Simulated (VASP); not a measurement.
# CdMo (P-6m2) in VASP: a series of runs

The runs below take CdMo through single point, relaxation of cell and atoms, with PBE.

Program: VASP 6.6.1. These are calculated values, not measurements. Logs are shortened: lines on timing, memory, paths and dates and some standing lists are left out, and cuts for length are marked.

## Step 1: The cell of the first run

Symmetry: P-6m2, No. 187, hexagonal system. The conventional cell has a = 2.873 Å, b = 2.873 Å, c = 5.004 Å, α = 90.00°, β = 90.00°, γ = 120.00°. Within 3.8 Å of Cd (site symmetry -6m2) lie 6 Cd at 2.87 Å and 6 Mo at 3.00 Å. Mo (site symmetry -6m2) has 6 Mo at 2.87 Å and 6 Cd at 3.00 Å within 3.8 Å.

## Step 2: Single point, PBE

The input, INCAR:

```
PREC     = Accurate       # precision mode
ENCUT    = 520            # plane-wave cutoff, eV
EDIFF    = 1E-7           # SCF threshold, eV
ISMEAR   = 0              # smearing method
SIGMA    = 0.1            # smearing width, eV
LREAL    = F              # projectors in reciprocal space
LASPH    = T              # aspherical terms in the spheres
NELM     = 100            # most SCF steps
ALGO     = Fast           # electronic algorithm
ISIF     = 2              # what is computed and relaxed
LWAVE    = F              # write WAVECAR
LCHARG   = F              # write CHGCAR
GGA      = PE             # functional
NBANDS   = 20             # bands
```

The input, KPOINTS:

```
Automatic mesh
0
Gamma
  24 24 12
```

The input, POSCAR:

```
CdMo
1.0
    2.8726649063      0.0000000000      0.0000000000
   -1.4363324532      2.4878007854      0.0000000000
    0.0000000000      0.0000000000      5.0044483631
Cd Mo
1 1
Direct
    0.6666666667      0.3333333333      0.0000000000
    0.0000000000      0.0000000000      0.5000000000
```

Potentials or basis: VASP PAW PBE potentials, release 64 (Cd, Mo_sv).

On the command line:

```
$ cat potpaw_PBE.64/Cd/POTCAR potpaw_PBE.64/Mo_sv/POTCAR > POTCAR
$ mpirun -np 1 vasp_std > vasp.out
```

OUTCAR:

```text
PREC = Accurate
   ENCUT = 520
   EDIFF = 1E-7
   ISMEAR = 0
   LREAL = F
   LASPH = T
   NELM = 100
   ISIF = 2
   GGA = PE

 ion  position               nearest neighbor table
   1  0.667  0.333  0.000-   2 3.00   2 3.00   2 3.00   2 3.00   2 3.00   2 3.00
   2  0.000  0.000  0.500-   1 3.00   1 3.00   1 3.00   1 3.00   1 3.00   1 3.00

  LATTYP: Found a hexagonal cell.
 ALAT       =     2.8726649063
 C/A-ratio  =     1.7420926305

  Lattice vectors:

 A1 = (   2.8726649063,   0.0000000000,   0.0000000000)
 A2 = (  -1.4363324532,   2.4878007854,   0.0000000000)
 A3 = (   0.0000000000,   0.0000000000,   5.0044483631)

Analysis of symmetry for initial positions (statically):
=====================================================================
 Subroutine PRICEL returns:
 Original cell was already a primitive cell.

 Routine SETGRP: Setting up the symmetry group for a
 hexagonal supercell.

 Subroutine GETGRP returns: Found 12 space group operations
 (whereof 12 operations were pure point group operations)
 out of a pool of 24 trial point group operations.

The static configuration has the point symmetry D_3h.

Analysis of symmetry for dynamics (positions and initial velocities):
=====================================================================
 Subroutine PRICEL returns:
 Original cell was already a primitive cell.

 Routine SETGRP: Setting up the symmetry group for a
 hexagonal supercell.

 Subroutine GETGRP returns: Found 12 space group operations
 (whereof 12 operations were pure point group operations)
 out of a pool of 24 trial point group operations.

The dynamic configuration has the point symmetry D_3h.

 Subroutine INISYM returns: Found 12 space group operations
 (whereof 12 operations are pure point group operations),
 and found     1 'primitive' translations

----------------------------------------------------------------------------------------

                                     Primitive cell

  volume of cell :      35.7649

  direct lattice vectors                    reciprocal lattice vectors
     2.872664906  0.000000000  0.000000000     0.348108823  0.200980723  0.000000000
    -1.436332453  2.487800785  0.000000000     0.000000000  0.401961446  0.000000000
     0.000000000  0.000000000  5.004448363     0.000000000  0.000000000  0.199822224

  length of vectors
     2.872664906  2.872664906  5.004448363     0.401961446  0.401961446  0.199822224

  position of ions in fractional coordinates (direct lattice)
     0.666666667  0.333333333  0.000000000
     0.000000000  0.000000000  0.500000000

  ion indices of the primitive-cell ions
   primitive index   ion index
                 1           1
                 2           2

----------------------------------------------------------------------------------------

 KPOINTS: Automatic mesh

Automatic generation of k-mesh.
 Grid dimensions read from file:
 generate k-points for:   24   24   12

 Generating k-lattice:

  Cartesian coordinates                     Fractional coordinates (reciprocal lattice)
     0.014504534  0.008374197  0.000000000     0.041666667  0.000000000  0.000000000
     0.000000000  0.016748394  0.000000000     0.000000000  0.041666667  0.000000000
     0.000000000  0.000000000  0.016651852     0.000000000  0.000000000  0.083333333

  Length of vectors
     0.016748394  0.016748394  0.016651852

  Shift w.r.t. Gamma in fractional coordinates (k-lattice)
     0.000000000  0.000000000  0.000000000

 Subroutine IBZKPT returns following result:
 ===========================================

 Found    427 irreducible k-points:

 Following reciprocal coordinates:
            Coordinates               Weight
  0.000000  0.000000  0.000000      1.000000
  0.041667  0.000000  0.000000      6.000000
  0.083333  0.000000  0.000000      6.000000
  0.125000  0.000000  0.000000      6.000000
  0.166667  0.000000  0.000000      6.000000
  0.208333 -0.000000  0.000000      6.000000
[... 16 lines left out ...]
  0.416667  0.041667  0.000000     12.000000
  0.458333  0.041667  0.000000     12.000000
 [... further k-points ...]
   k-points           NKPTS =    427   k-points in BZ     NKDIM =    427   number of bands    NBANDS=     20
   number of dos      NEDOS =    301   number of ions     NIONS =      2
   total plane-waves  NPLWV =  23040
   dimension x,y,z NGX =    24 NGY =   24 NGZ =   40
   dimension x,y,z NGXF=    48 NGYF=   48 NGZF=   80
   ions per type =               1   1
   NGX,Y,Z   is equivalent  to a cutoff of  13.89, 13.89, 13.29 a.u.
   NGXF,Y,Z  is equivalent  to a cutoff of  27.78, 27.78, 26.58 a.u.
 SYSTEM =  unknown system
   PREC   = accura    normal or accurate (medium, high low for compatibility)
   ISTART =      0    job   : 0-new  1-cont  2-samecut
   ICHARG =      2    charge: 1-file 2-atom 10-const
   ISPIN  =      1    spin polarized calculation?
   LNONCOLLINEAR =      F non collinear calculations
   LSORBIT =      F    spin-orbit coupling
   LASPH  =      T    aspherical Exc in radial PAW
   ENCUT  =  520.0 eV  38.22 Ry    6.18 a.u.   5.34  5.34  9.30*2*pi/ulx,y,z
   NELM   =    100;   NELMIN=  2; NELMDL= -5     # of ELM steps
   EDIFF  = 0.1E-06   stopping-criterion for ELM
   LREAL  =      F    real-space projection
   EDIFFG = 0.1E-05   stopping-criterion for IOM
   NSW    =      0    number of steps for IOM
   IBRION =     -1    ionic relax: 0-MD 1-quasi-New 2-CG
   NFREE  =      0    steps in history (QN), initial steepest desc. (CG)
   ISIF   =      2    stress and relaxation
   ISYM   =      2    0-nonsym 1-usesym 2-fastsym
   POTIM  = 0.5000    time-step for ionic-motion
   TEBEG  =    0.0;   TEEND  =   0.0 temperature during run
   PSTRESS=    0.0 pullay stress
   NELECT =      26.0000    total number of electrons
   NUPDOWN=      -1.0000    fix difference up-down
   EMIN   =  10.00;   EMAX   =-10.00  energy-range for DOS
   EFERMI =   0.00;   METHOD = LEGACY
   ISMEAR =     0;   SIGMA  =   0.10  broadening in eV -4-tet -1-fermi 0-gaus
   EFERMI_NEDOS =   21; number of points for ismear=-14 and -15
   IALGO  =     68    algorithm
   IMIX   =      4    mixing-type and parameters
     AMIX     =   0.40;   BMIX     =  1.00
     AMIX_MAG =   1.60;   BMIX_MAG =  1.00
  volume/ion in A,a.u.               =      17.88       120.68
  Fermi-wavevector in a.u.,A,eV,Ry     =   1.472020  2.781714 29.481684  2.166843
  Thomas-Fermi vector in A             =   2.587085
   LORBIT       =      0    0 simple, 1 ext, 2 COOP (PROOUT), +10 PAW based schemes
   GGA     = PE    functional components
   LHFCALC =     F    Hartree Fock is set to
   AEXX    =    0.0000 exact exchange contribution
   IVDW    =     0    specifies the selected vdW correction
   LEPSILON=     F    determine dielectric tensor
   LRPA    =     F    only Hartree local field effects (RPA)
 non-spin polarized calculation
 RMM-DIIS sequential band-by-band and
 Gauss-broadening in eV      SIGMA  =   0.10
  energy-cutoff  :      520.00
  volume of cell :       35.76
 maximum number of plane-waves:       991
 NGX is ok and might be reduce to    24

 number of electron      25.9999998 magnetization

 Free energy of the ion-electron system (eV)
  ---------------------------------------------------
  ext. energy  EPLUGINS =         0.00000000
  ---------------------------------------------------
  free energy    TOTEN  =       -10.57882041 eV

  energy without entropy =      -10.56962007  energy(sigma->0) =      -10.57422024

 E-fermi :   7.1646     XC(G=0): -12.3531

 val. band max:        7.1624853121   @ k =   0.3333   0.0833   0.0000
 cond. band min:       7.1731935963   @ k =   0.2917  -0.0000   0.5000
 fundamental gap:      0.0107082842
 Fermi energy:         7.1645722323

 k-point     1 :       0.0000    0.0000    0.0000
  band No.  band energies     occupation
      1     -53.7687      2.00000
      2     -28.0193      2.00000
      3     -27.2736      2.00000
      4     -27.2736      2.00000
      5      -2.6974      2.00000
      6      -1.9946      2.00000
[... 12 lines left out ...]
     19      21.4763      0.00000
     20      23.7540      0.00000

 k-point     2 :       0.0417    0.0000    0.0000
  band No.  band energies     occupation
      1     -53.7666      2.00000
      2     -28.0172      2.00000
      3     -27.2886      2.00000
      4     -27.2770      2.00000
      5      -2.6695      2.00000
      6      -2.0046      2.00000
[... 12 lines left out ...]
     19      21.5621      0.00000
     20      23.3418      0.00000

 k-point     3 :       0.0833    0.0000    0.0000
  band No.  band energies     occupation
      1     -53.7606      2.00000
      2     -28.0108      2.00000
      3     -27.3324      2.00000
      4     -27.2871      2.00000
      5      -2.5935      2.00000
      6      -2.0312      2.00000
[... 12 lines left out ...]
     19      21.8092      0.00000
     20      22.3388      0.00000

 k-point     4 :       0.1250    0.0000    0.0000
  band No.  band energies     occupation
      1     -53.7511      2.00000
      2     -28.0008      2.00000
      3     -27.4018      2.00000
      4     -27.3031      2.00000
      5      -2.4963      2.00000
      6      -2.0584      2.00000
[... 12 lines left out ...]
     19      22.0513      0.00000
     20      22.1752      0.00000

 k-point     5 :       0.1667    0.0000    0.0000
  band No.  band energies     occupation
      1     -53.7387      2.00000
      2     -27.9877      2.00000
      3     -27.4913      2.00000
      4     -27.3239      2.00000
      5      -2.4349      2.00000
      6      -2.0439      2.00000
[... 12 lines left out ...]
     19      21.5562      0.00000
     20      22.3836      0.00000
[... 353 lines left out ...]
      6      -2.0824      2.00000
[... 12 lines left out ...]
     19      17.8549      0.00000
     20      19.2417      0.00000

 k-point    22 :       0.3750    0.0417    0.0000
  band No.  band energies     occupation
      1     -53.6596      2.00000
      2     -28.0285      2.00000
      3     -27.9043      2.00000
      4     -27.4606      2.00000
      5      -2.7973      2.00000
      6      -2.1698      2.00000
[... 12 lines left out ...]
     19      17.3828      0.00000
     20      18.6441      0.00000

 k-point    23 :       0.4167    0.0417    0.0000
  band No.  band energies     occupation
      1     -53.6517      2.00000
      2     -28.0804      2.00000
      3     -27.8960      2.00000
      4     -27.4738      2.00000
      5      -2.8465      2.00000
      6      -2.2303      2.00000
[... 12 lines left out ...]
     19      17.0347      0.00000
     20      18.1664      0.00000

 k-point    24 :       0.4583    0.0417    0.0000
  band No.  band energies     occupation
      1     -53.6476      2.00000
      2     -28.1071      2.00000
      3     -27.8916      2.00000
      4     -27.4806      2.00000
      5      -2.8719      2.00000
      6      -2.2612      2.00000
[... 12 lines left out ...]
     19      16.8449      0.00000
     20      17.8878      0.00000

 [... further k-points ...]

------------------------ aborting loop because EDIFF is reached ----------------------------------------

  FORCE on cell =-STRESS in cart. coord.  units (eV):
  Direction    XX          YY          ZZ          XY          YZ          ZX
  --------------------------------------------------------------------------------------
  -------------------------------------------------------------------------------------
  Total        0.1493281      0.1493281      0.1603562     -0.0000000     -0.0000000      0.0000000
  in kB        6.6895248      6.6895248      7.1835562     -0.0000000     -0.0000000      0.0000000
  external PRESSURE =       6.8542019 kB  Pullay stress =       0.0000000 kB

 VOLUME and BASIS-vectors are now :
 -----------------------------------------------------------------------------
  energy-cutoff  :      520.00
  volume of cell :       35.76
      direct lattice vectors                 reciprocal lattice vectors
     2.872664906  0.000000000  0.000000000     0.348108823  0.200980723  0.000000000
    -1.436332453  2.487800785  0.000000000     0.000000000  0.401961446  0.000000000
     0.000000000  0.000000000  5.004448363     0.000000000  0.000000000  0.199822224

 POSITION                                       TOTAL-FORCE (eV/Angst)
 -----------------------------------------------------------------------------------
      1.43633      0.82927      0.00000         0.000000     -0.000000      0.000000
      0.00000      0.00000      2.50222        -0.000000      0.000000      0.000000
 -----------------------------------------------------------------------------------
    total drift:                               -0.000000      0.000000      0.000000

  FREE ENERGIE OF THE ION-ELECTRON SYSTEM (eV)
  ---------------------------------------------------
  free  energy   TOTEN  =       -10.5788204112 eV

  energy  without entropy=      -10.5696200745  energy(sigma->0) =      -10.57422024
```

Run time: 6 min. Hardware: 1 thread of Oxide Virtual Turin-like, shared host; peak memory 0.37 GiB.

What came out:

- Free energy: -10.5788 eV
- Pressure: 0.7 GPa
- Band gap on the k mesh: zero (bands 13 and 14 overlap by 1.41 eV)

## Step 3: Relaxation of cell and atoms, PBE

This run uses another cell than the first one, of 17.93 Å³/atom.

The input, INCAR:

```
PREC = Accurate
ENCUT = 600
EDIFF = 1E-7
ISMEAR = 0
SIGMA = 0.1
LREAL = False
LASPH = True
NELM = 80
ALGO = Fast
ISIF = 3
LWAVE = False
LCHARG = False
GGA = PE
IBRION = 2
NSW = 100
EDIFFG = -0.01
```

The input, KPOINTS:

```
regular mesh
0
Gamma
  24 24 12
```

The input, POSCAR:

```
CdMo
1.0
    2.8860905875      0.0000000000      0.0000000000
   -1.4430452938      2.4994277664      0.0000000000
    0.0000000000      0.0000000000      4.9720610444
Cd Mo
1 1
Direct
    0.6666666667      0.3333333333      0.0000000000
    0.0000000000      0.0000000000      0.5000000000
```

Potentials or basis: VASP PAW PBE potentials, release 64 (Cd, Mo_sv).

On the command line:

```
$ cat potpaw_PBE.64/Cd/POTCAR potpaw_PBE.64/Mo_sv/POTCAR > POTCAR
$ mpirun -np 1 vasp_std > vasp.out
```

Run time: 12 min. Hardware: 1 thread of Oxide Virtual Turin-like, shared host; peak memory 0.41 GiB.

Results (log left out):

```
Free energy                           : -10.5788 eV
Relaxed volume                        : 17.95 Å³/atom
Relaxed cell                          : a = 2.876 Å, b = 2.876 Å, c = 5.013 Å, α = 90.00°, β = 90.00°, γ = 120.00°
Space group after relaxing (to 0.1 Å) : P-6m2 (No. 187)
Energy gained by relaxing             : 1.0 meV/atom
Ionic steps                           : 2
Pressure after relaxing               : 0.0 GPa
Band gap on the k mesh                : zero (bands 13 and 14 overlap by 1.41 eV)
```

The path:
```csv
step,energy change (eV),largest force (eV/Å),pressure (GPa),volume (Å³)
1,0.0000,0.0000,0.06,35.87
2,-0.0019,0.0000,0.02,35.90
```

Final structure:
```
Cd Mo
1.0
     2.87565    0.00000    0.00000
    -1.43782    2.49038    0.00000
     0.00000    0.00000    5.01303
Cd Mo
1 1
Direct
  0.66667 0.33333 0.00000
  0.00000 0.00000 0.50000
```

Levels at points of the mesh, in eV from the Fermi level:
```csv
k point,band 11,band 12,band 13,band 14,band 15,band 16
"(0.00, 0.00, 0.00)",-3.53,-1.50,-0.31,-0.31,1.85,1.85
"(0.50, 0.00, 0.00)",-2.79,-2.33,-0.59,1.14,3.81,3.92
"(0.00, 0.00, 0.50)",-5.53,-2.40,-0.26,-0.26,1.83,1.83
"(0.50, 0.00, 0.50)",-3.37,-0.95,0.14,0.80,1.77,3.63
```
